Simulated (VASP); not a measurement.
The system is RePd3.

```
Re Pd
1.0
     3.89000    0.00000    0.00000
     0.00000    3.89000    0.00000
     0.00000    0.00000    3.89000
Re Pd
1 3
Direct
  0.00000 0.00000 0.00000
  0.00000 0.50000 0.50000
  0.50000 0.00000 0.50000
  0.50000 0.50000 0.00000
```

| Quantity | Value |
| --- | --- |
| Program | VASP 6.6.1 |
| Task | relaxation of volume and atoms at fixed shape |
| Functional | LDA |
| Potentials or basis | VASP PAW LDA potentials, release 64 (Re, Pd) |
| Cutoff | 600 eV |
| k mesh | 5 × 5 × 5 |
| Occupations | methfessel-paxton, width 0.05 eV |
| Spin | no spin polarisation |

At the start: pressure -10.8 GPa; volume 14.72 Å³/atom.

Question: How do energy, volume and symmetry change on relaxing?

Answer: Over 4 steps the energy falls by 21.7 meV/atom and the volume is 14.10 Å³/atom (-4.2 %); space group Pm-3m (No. 221, to 0.1 Å) before and after.

Step by step:
```
step  energy change (eV)  largest force (eV/Å)  pressure (GPa)  volume (Å³)
   1              0.0000                0.0000          -10.75        58.86
   2              0.4989                0.0000           37.60        50.85
   3             -0.0868                0.0000           -0.45        56.48
   4             -0.0869                0.0000           -0.08        56.40
```

Final structure:
```yaml
crystal:
  lattice:
    - [3.83499, 0.00000, 0.00000]
    - [0.00000, 3.83499, 0.00000]
    - [0.00000, 0.00000, 3.83499]
  atoms:
    - { symbol: Re, position: [0.00000, 0.00000, 0.00000] }
    - { symbol: Pd, position: [0.00000, 0.50000, 0.50000] }
    - { symbol: Pd, position: [0.50000, 0.00000, 0.50000] }
    - { symbol: Pd, position: [0.50000, 0.50000, 0.00000] }
```

Time and hardware: the LDA cell relaxation behind this (4 atoms in its input) took 41 s of wall time on one MPI rank of Intel Xeon 8481C. The command was `mpirun -np 1 vasp_std > vasp.out`. The host was shared with other jobs.
